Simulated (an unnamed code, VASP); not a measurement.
# InP in VASP and in the unnamed code

```
In P
1.0
     0.00000    3.01393    2.56184
     3.01393    0.00000    2.56184
     3.01393    3.01393    0.00000
In P
1 1
Direct
  0.00000 0.00000 0.00000
  0.50000 0.50000 0.50000
```

Alike in both runs: task single point; functional PBEsol; k mesh 16 × 16 × 16; occupations gaussian, width 0.15 eV; no spin polarisation.

|  | VASP | unnamed code |
| --- | --- | --- |
| version | VASP 6.6.1 | unnamed code |
| potentials or method | VASP PAW PBE potentials, release 64 (In_d, P) | scalar-relativistic, plane waves, PAW |
| plane-wave cutoff (eV) | 520 | 420 |
| valence electrons in the cell | 18 | 18 |

|  | VASP | unnamed code | unnamed code less VASP |
| --- | --- | --- | --- |
| gap on the k mesh at the Fermi level (eV) | none | none | - |
| pressure (GPa) | -4.9 | -4.9 | 0.00 |
| traceless stress, the component that is largest in VASP (GPa) | 9.75 | 9.77 | +0.018 |

VASP's potentials were made for PBE, not for PBEsol. A gap of «none» marks a metal or a gap that the smearing closes.

Time and hardware:

- unnamed code: 28 s of wall time on 1 thread of an Intel Xeon at 2.5 GHz (Skylake/Cascade Lake), started by `dft run input.yaml --threads 1 --pin off --max-ram 2560MiB --backend cpu --events-out ev --progress --plain --runs-dir out`.

Each run was timed once on a host shared with other jobs, which can slow it. A time includes anything else that the run computed. The unnamed code was a development build. These times show the scale of the cost.
